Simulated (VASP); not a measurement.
# Ge (Cmcm) in VASP: single point with PBEsol

Aim: the single point of Ge with PBEsol.

Everything below comes from runs of VASP 6.6.1. Logs are shortened: lines on timing, memory, paths and dates and some standing lists are left out, and cuts for length are marked.

## 1. The cell of the first run

Symmetry: Cmcm, No. 63, orthorhombic system. The conventional cell has a = 2.976 Å, b = 5.189 Å, c = 4.728 Å, α = 90.00°, β = 90.00°, γ = 90.00°. Ge (site symmetry m2m) has 12 Ge at 2.92 to 2.99 Å within 3.9 Å.

This isn't the form of Ge at room conditions, which is diamond.

## 2. Single point, PBEsol

Contents of INCAR:

```
SYSTEM = Ge
PREC = Accurate
ENCUT = 500
EDIFF = 1E-6
ISMEAR = 1
SIGMA = 0.1
LREAL = .False.
LASPH = .True.
NELM = 120
ALGO = Normal
ISIF = 2
LWAVE = .False.
LCHARG = .False.
GGA = PS
NBANDS = 21
GGA_COMPAT = .False.
```

Contents of KPOINTS:

```
regular mesh
0
Gamma
  11 11 6
  0 0 0
```

Contents of POSCAR:

```
Ge
1.0
    1.4880529300     -2.5946896100      0.0000000000
    1.4880529300      2.5946896100      0.0000000000
    0.0000000000      0.0000000000      4.7275957900
Ge
2
Direct
    0.6665533700      0.3334466300      0.2500000000
    0.3334466300      0.6665533700      0.7500000000
```

Potentials or basis: VASP PAW PBE potentials, release 64 (Ge_d).

Started as:

```
$ cat potpaw_PBE.64/Ge_d/POTCAR > POTCAR
$ mpirun -np 1 vasp_std > vasp.out
```

OUTCAR:

```text
SYSTEM = Ge
   PREC = Accurate
   ENCUT = 500
   EDIFF = 1E-6
   ISMEAR = 1
   LREAL = .False.
   LASPH = .True.
   NELM = 120
   ISIF = 2
   GGA = PS

 ion  position               nearest neighbor table
   1  0.667  0.333  0.250-
   2  0.333  0.667  0.750-

  LATTYP: Found a base centered orthorhombic cell.
 ALAT       =     2.9761058600
 B/A-ratio  =     1.7436809926
 C/A-ratio  =     1.5885173486

  Lattice vectors:

 A1 = (   1.4880529300,  -2.5946896100,   0.0000000000)
 A2 = (   1.4880529300,   2.5946896100,   0.0000000000)
 A3 = (   0.0000000000,   0.0000000000,   4.7275957900)

Analysis of symmetry for initial positions (statically):
=====================================================================
 Subroutine PRICEL returns:
 Original cell was already a primitive cell.

 Routine SETGRP: Setting up the symmetry group for a
 base centered orthorhombic supercell.

 Subroutine GETGRP returns: Found  8 space group operations
 (whereof  4 operations were pure point group operations)
 out of a pool of  8 trial point group operations.

The static configuration has the point symmetry C_2h.
 The point group associated with its full space group is D_2h.

Analysis of symmetry for dynamics (positions and initial velocities):
=====================================================================
 Subroutine PRICEL returns:
 Original cell was already a primitive cell.

 Routine SETGRP: Setting up the symmetry group for a
 base centered orthorhombic supercell.

 Subroutine GETGRP returns: Found  8 space group operations
 (whereof  4 operations were pure point group operations)
 out of a pool of  8 trial point group operations.

The dynamic configuration has the point symmetry C_2h.
 The point group associated with its full space group is D_2h.

 Subroutine INISYM returns: Found  8 space group operations
 (whereof  4 operations are pure point group operations),
 and found     1 'primitive' translations

----------------------------------------------------------------------------------------

                                     Primitive cell

  volume of cell :      36.5068

  direct lattice vectors                    reciprocal lattice vectors
     1.488052930 -2.594689610  0.000000000     0.336009553 -0.192701277  0.000000000
     1.488052930  2.594689610  0.000000000     0.336009553  0.192701277  0.000000000
     0.000000000  0.000000000  4.727595790     0.000000000  0.000000000  0.211524006

  length of vectors
     2.991106099  2.991106099  4.727595790     0.387345068  0.387345068  0.211524006

  position of ions in fractional coordinates (direct lattice)
     0.666553370  0.333446630  0.250000000
     0.333446630  0.666553370  0.750000000

  ion indices of the primitive-cell ions
   primitive index   ion index
                 1           1
                 2           2

----------------------------------------------------------------------------------------

 KPOINTS: regular mesh

Automatic generation of k-mesh.
 Grid dimensions read from file:
 generate k-points for:   11   11    6

 Generating k-lattice:

  Cartesian coordinates                     Fractional coordinates (reciprocal lattice)
     0.030546323 -0.017518298  0.000000000     0.090909091  0.000000000  0.000000000
     0.030546323  0.017518298  0.000000000     0.000000000  0.090909091  0.000000000
     0.000000000  0.000000000  0.035254001     0.000000000  0.000000000  0.166666667

  Length of vectors
     0.035213188  0.035213188  0.035254001

  Shift w.r.t. Gamma in fractional coordinates (k-lattice)
     0.000000000  0.000000000  0.000000000

 Subroutine IBZKPT returns following result:
 ===========================================

 Found    144 irreducible k-points:

 Following reciprocal coordinates:
            Coordinates               Weight
  0.000000  0.000000  0.000000      1.000000
  0.090909 -0.000000  0.000000      4.000000
  0.181818 -0.000000  0.000000      4.000000
  0.272727 -0.000000  0.000000      4.000000
  0.363636 -0.000000  0.000000      4.000000
  0.454545 -0.000000  0.000000      4.000000
[... 16 lines left out ...]
 -0.272727  0.181818  0.000000      4.000000
 -0.181818  0.181818  0.000000      2.000000
 [... further k-points ...]
   k-points           NKPTS =    144   k-points in BZ     NKDIM =    144   number of bands    NBANDS=     21
   number of dos      NEDOS =    301   number of ions     NIONS =      2
   total plane-waves  NPLWV =  20736
   dimension x,y,z NGX =    24 NGY =   24 NGZ =   36
   dimension x,y,z NGXF=    48 NGYF=   48 NGZF=   72
   ions per type =               2
   NGX,Y,Z   is equivalent  to a cutoff of  13.34, 13.34, 12.66 a.u.
   NGXF,Y,Z  is equivalent  to a cutoff of  26.68, 26.68, 25.32 a.u.
 SYSTEM =  Ge
   PREC   = accura    normal or accurate (medium, high low for compatibility)
   ISTART =      0    job   : 0-new  1-cont  2-samecut
   ICHARG =      2    charge: 1-file 2-atom 10-const
   ISPIN  =      1    spin polarized calculation?
   LNONCOLLINEAR =      F non collinear calculations
   LSORBIT =      F    spin-orbit coupling
   LASPH  =      T    aspherical Exc in radial PAW
   ENCUT  =  500.0 eV  36.75 Ry    6.06 a.u.   5.45  5.45  8.62*2*pi/ulx,y,z
   NELM   =    120;   NELMIN=  2; NELMDL= -5     # of ELM steps
   EDIFF  = 0.1E-05   stopping-criterion for ELM
   LREAL  =      F    real-space projection
   EDIFFG = 0.1E-04   stopping-criterion for IOM
   NSW    =      0    number of steps for IOM
   IBRION =     -1    ionic relax: 0-MD 1-quasi-New 2-CG
   NFREE  =      0    steps in history (QN), initial steepest desc. (CG)
   ISIF   =      2    stress and relaxation
   ISYM   =      2    0-nonsym 1-usesym 2-fastsym
   POTIM  = 0.5000    time-step for ionic-motion
   TEBEG  =    0.0;   TEEND  =   0.0 temperature during run
   PSTRESS=    0.0 pullay stress
   NELECT =      28.0000    total number of electrons
   NUPDOWN=      -1.0000    fix difference up-down
   EMIN   =  10.00;   EMAX   =-10.00  energy-range for DOS
   EFERMI =   0.00;   METHOD = LEGACY
   ISMEAR =     1;   SIGMA  =   0.10  broadening in eV -4-tet -1-fermi 0-gaus
   EFERMI_NEDOS =   21; number of points for ismear=-14 and -15
   IALGO  =     38    algorithm
   IMIX   =      4    mixing-type and parameters
     AMIX     =   0.40;   BMIX     =  1.00
     AMIX_MAG =   1.60;   BMIX_MAG =  1.00
  volume/ion in A,a.u.               =      18.25       123.18
  Fermi-wavevector in a.u.,A,eV,Ry     =   1.498544  2.831837 30.553702  2.245634
  Thomas-Fermi vector in A             =   2.610289
   LORBIT       =      0    0 simple, 1 ext, 2 COOP (PROOUT), +10 PAW based schemes
   GGA     = PS    functional components
   LHFCALC =     F    Hartree Fock is set to
   AEXX    =    0.0000 exact exchange contribution
   IVDW    =     0    specifies the selected vdW correction
   LEPSILON=     F    determine dielectric tensor
   LRPA    =     F    only Hartree local field effects (RPA)
 non-spin polarized calculation
 Methfessel and Paxton  Order N= 1 SIGMA  =   0.10
  energy-cutoff  :      500.00
  volume of cell :       36.51
 maximum number of plane-waves:       957
 NGX is ok and might be reduce to    24

 number of electron      28.0000012 magnetization

 Free energy of the ion-electron system (eV)
  ---------------------------------------------------
  ext. energy  EPLUGINS =         0.00000000
  ---------------------------------------------------
  free energy    TOTEN  =        -9.31749671 eV

  energy without entropy =       -9.31822962  energy(sigma->0) =       -9.31774102

 E-fermi :   7.0144     XC(G=0): -11.6053

 val. band max:        6.9689762194   @ k =   0.1818   0.1818   0.0000
 cond. band min:       7.0192707997   @ k =  -0.3636   0.2727   0.3333
 fundamental gap:      0.0502945804
 Fermi energy:         7.0143547394

 k-point     1 :       0.0000    0.0000    0.0000
  band No.  band energies     occupation
      1     -17.6504      2.00000
      2     -17.6478      2.00000
      3     -17.6443      2.00000
      4     -17.6390      2.00000
      5     -17.6368      2.00000
      6     -17.6354      2.00000
[... 13 lines left out ...]
     20      19.8239      0.00000
     21      21.0938      0.00000

 k-point     2 :       0.0909   -0.0000    0.0000
  band No.  band energies     occupation
      1     -17.6552      2.00000
      2     -17.6476      2.00000
      3     -17.6397      2.00000
      4     -17.6324      2.00000
      5     -17.6307      2.00000
      6     -17.6275      2.00000
[... 13 lines left out ...]
     20      19.8260      0.00000
     21      21.1534      0.00000

 k-point     3 :       0.1818   -0.0000    0.0000
  band No.  band energies     occupation
      1     -17.6700      2.00000
      2     -17.6445      2.00000
      3     -17.6308      2.00000
      4     -17.6293      2.00000
      5     -17.6239      2.00000
      6     -17.6206      2.00000
[... 13 lines left out ...]
     20      20.1019      0.00000
     21      21.1114      0.00000

 k-point     4 :       0.2727   -0.0000    0.0000
  band No.  band energies     occupation
      1     -17.6861      2.00000
      2     -17.6449      2.00000
      3     -17.6445      2.00000
      4     -17.6384      2.00000
      5     -17.6113      2.00000
      6     -17.5956      2.00000
[... 13 lines left out ...]
     20      19.1070      0.00000
     21      20.5578      0.00000

 k-point     5 :       0.3636   -0.0000    0.0000
  band No.  band energies     occupation
      1     -17.6996      2.00000
      2     -17.6585      2.00000
      3     -17.6479      2.00000
      4     -17.6462      2.00000
      5     -17.5982      2.00000
      6     -17.5858      2.00000
[... 13 lines left out ...]
     20      18.4989      0.00000
     21      20.0663      0.00000

 k-point     6 :       0.4545   -0.0000    0.0000
  band No.  band energies     occupation
      1     -17.7073      2.00000
      2     -17.6673      2.00000
      3     -17.6507      2.00000
      4     -17.6502      2.00000
      5     -17.5919      2.00000
      6     -17.5903      2.00000
[... 13 lines left out ...]
     20      18.1873      0.00000
     21      19.7478      0.00000

 k-point     7 :       0.0909    0.0909    0.0000
  band No.  band energies     occupation
      1     -17.6564      2.00000
      2     -17.6557      2.00000
      3     -17.6286      2.00000
      4     -17.6285      2.00000
      5     -17.6264      2.00000
      6     -17.6220      2.00000
[... 13 lines left out ...]
     20      18.8193      0.00000
     21      20.3222      0.00000
[... 291 lines left out ...]
      1     -17.6800      2.00000
      2     -17.6767      2.00000
      3     -17.6352      2.00000
      4     -17.6328      2.00000
      5     -17.5985      2.00000
      6     -17.5950      2.00000
[... 13 lines left out ...]
     20      18.2070      0.00000
     21      23.8445      0.00000

 k-point    21 :      -0.4545    0.1818    0.0000
  band No.  band energies     occupation
      1     -17.6709      2.00000
      2     -17.6707      2.00000
      3     -17.6444      2.00000
      4     -17.6362      2.00000
      5     -17.6035      2.00000
      6     -17.5909      2.00000
[... 13 lines left out ...]
     20      18.5527      0.00000
     21      22.3054      0.00000

 k-point    22 :      -0.3636    0.1818    0.0000
  band No.  band energies     occupation
      1     -17.6627      2.00000
      2     -17.6596      2.00000
      3     -17.6559      2.00000
      4     -17.6358      2.00000
      5     -17.6109      2.00000
      6     -17.5969      2.00000
[... 13 lines left out ...]
     20      18.9061      0.00000
     21      19.8098      0.00000

 k-point    23 :      -0.2727    0.1818    0.0000
  band No.  band energies     occupation
      1     -17.6732      2.00000
      2     -17.6502      2.00000
      3     -17.6407      2.00000
      4     -17.6328      2.00000
      5     -17.6219      2.00000
      6     -17.6047      2.00000
[... 13 lines left out ...]
     20      18.3052      0.00000
     21      20.3294      0.00000

 k-point    24 :      -0.1818    0.1818    0.0000
  band No.  band energies     occupation
      1     -17.6724      2.00000
      2     -17.6454      2.00000
      3     -17.6310      2.00000
      4     -17.6284      2.00000
      5     -17.6254      2.00000
      6     -17.6189      2.00000
[... 13 lines left out ...]
     20      20.0892      0.00000
     21      21.2204      0.00000

 [... further k-points ...]

------------------------ aborting loop because EDIFF is reached ----------------------------------------

  FORCE on cell =-STRESS in cart. coord.  units (eV):
  Direction    XX          YY          ZZ          XY          YZ          ZX
  --------------------------------------------------------------------------------------
  -------------------------------------------------------------------------------------
  Total       -0.4735323     -0.3847131      1.0630057      0.0000000      0.0000000      0.0000000
  in kB      -20.7819384    -16.8839268     46.6521901      0.0000000      0.0000000      0.0000000
  external PRESSURE =       2.9954416 kB  Pullay stress =       0.0000000 kB

 VOLUME and BASIS-vectors are now :
 -----------------------------------------------------------------------------
  energy-cutoff  :      500.00
  volume of cell :       36.51
      direct lattice vectors                 reciprocal lattice vectors
     1.488052930 -2.594689610  0.000000000     0.336009553 -0.192701277  0.000000000
     1.488052930  2.594689610  0.000000000     0.336009553  0.192701277  0.000000000
     0.000000000  0.000000000  4.727595790     0.000000000  0.000000000  0.211524006

 POSITION                                       TOTAL-FORCE (eV/Angst)
 -----------------------------------------------------------------------------------
      1.48805     -0.86431      1.18190         0.000000      0.007795     -0.000000
      1.48805      0.86431      3.54570         0.000000     -0.007795      0.000000
 -----------------------------------------------------------------------------------
    total drift:                                0.000000     -0.000000      0.000000

  FREE ENERGIE OF THE ION-ELECTRON SYSTEM (eV)
  ---------------------------------------------------
  free  energy   TOTEN  =        -9.3174967135 eV

  energy  without entropy=       -9.3182296242  energy(sigma->0) =       -9.31774102
```

Run time: 84 s. Hardware: 1 thread of Intel Xeon 8481C, shared host; peak memory 0.21 GiB.

Results:

| Quantity | Value |
| --- | --- |
| Free energy | -9.3175 eV |
| Pressure | 0.3 GPa |
| Largest force | 0.008 eV/Å |
| Band gap on the k mesh | zero (bands 14 and 15 overlap by 9.37 eV) |

Forces in eV/Å, atoms in the order of the input:
```
Ge   0.000  0.008  0.000
Ge   0.000 -0.008  0.000
```

Caveat: the stress differs along the axes, from -2 to 5 GPa; the PAW data sets were made with another functional, which shifts forces and pressure a little.

The gap in the log of VASP goes by the Fermi energy; the results here count the filled bands.